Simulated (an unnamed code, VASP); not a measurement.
## Tl: VASP beside the unnamed code

File INCAR:

```
PREC = Accurate ; ENCUT = 600
EDIFF = 1E-6 ; ISMEAR = -1
SIGMA = 0.05 ; LREAL = False
LASPH = True ; NELM = 100
ALGO = Fast ; ISIF = 3
LWAVE = False ; LCHARG = False
GGA = PS ; IVDW = 12
IBRION = 2 ; NSW = 60
EDIFFG = -0.01
```

Contents of KPOINTS:

```
regular mesh
0
Gamma
  9 9 5
```

POSCAR

```
Tl
1.0
    3.4560000000      0.0000000000      0.0000000000
   -1.7280000000      2.9929837955      0.0000000000
    0.0000000000      0.0000000000      5.5250000000
Tl
2
Direct
    0.6666666667      0.3333333333      0.7500000000
    0.3333333333      0.6666666667      0.2500000000
```

The input input.yaml:

```yaml
crystal:
  lattice:
    - [3.456, 0.0, 0.0]
    - [-1.728, 2.9929837955, 0.0]
    - [0.0, 0.0, 5.525]
  atoms:
    - { symbol: Tl, position: [0.6666666667, 0.3333333333, 0.75] }
    - { symbol: Tl, position: [0.3333333333, 0.6666666667, 0.25] }
hamiltonian:
  xc: pbesol
  pseudopotentials: { kind: paw }
  dispersion: d3bj
kpoints:
  mp_grid: { grid: [9, 9, 5] }
scf:
  occupations: { method: fermi_dirac, width: 0.05 }
output:
  forces: true
  stress: true
  eigenvalues: true
relax:
  f_tol: 0.01
  max_steps: 40
  cell: { stress_tol: 0.05 }
```

Alike in both runs: task relaxation of cell and atoms; functional PBEsol; dispersion D3(BJ); k mesh 9 × 9 × 5; occupations fermi-dirac, width 0.05 eV; no spin polarisation.

```csv
,VASP,unnamed code
version,VASP 6.6.1,unnamed code
potentials or method,"VASP PAW PBE potentials, release 64 (Tl_d)",unnamed-code PAW
plane-wave cutoff (eV),600,420
valence electrons in the cell,26,26
```

|  | VASP | unnamed code | unnamed code less VASP |
| --- | --- | --- | --- |
| gap on the k mesh at the Fermi level, each at its own relaxed structure (eV) | none | none | - |
| relaxed volume (Å³/atom) | 27.03 | 27.03 | +0.001 |
| relaxed length of the cell vector where the two differ most in proportion (Å) | 5.613 | 5.614 | +0.0004 |

VASP's potentials were made for PBE, not for PBEsol. A gap of «none» marks a metal or a gap that the smearing closes.

Spin-orbit coupling is off throughout. Noted on the unnamed code's run: the plane-wave basis is chosen anew once the cell has moved, so the energies of steps on either side of that aren't comparable.

Run times:

|  | VASP | unnamed code |
| --- | --- | --- |
| wall time | not given | 7 s |
| run on | 1 core | 2 threads |
| processor | Intel Xeon Platinum 8488C (Sapphire Rapids) | Arm Neoverse V1 |
| launch command | `mpirun -np 1 vasp_std > vasp.out` | `dft run input.yaml --threads 2 --pin off --max-ram 5632MiB --backend cpu --events-out ev --progress --plain --runs-dir out` |

Each run was timed once on a shared host, so it is rough. The unnamed code's time covers its whole relaxation, of 6 steps. The unnamed code was a development build. These times show the scale of the cost.
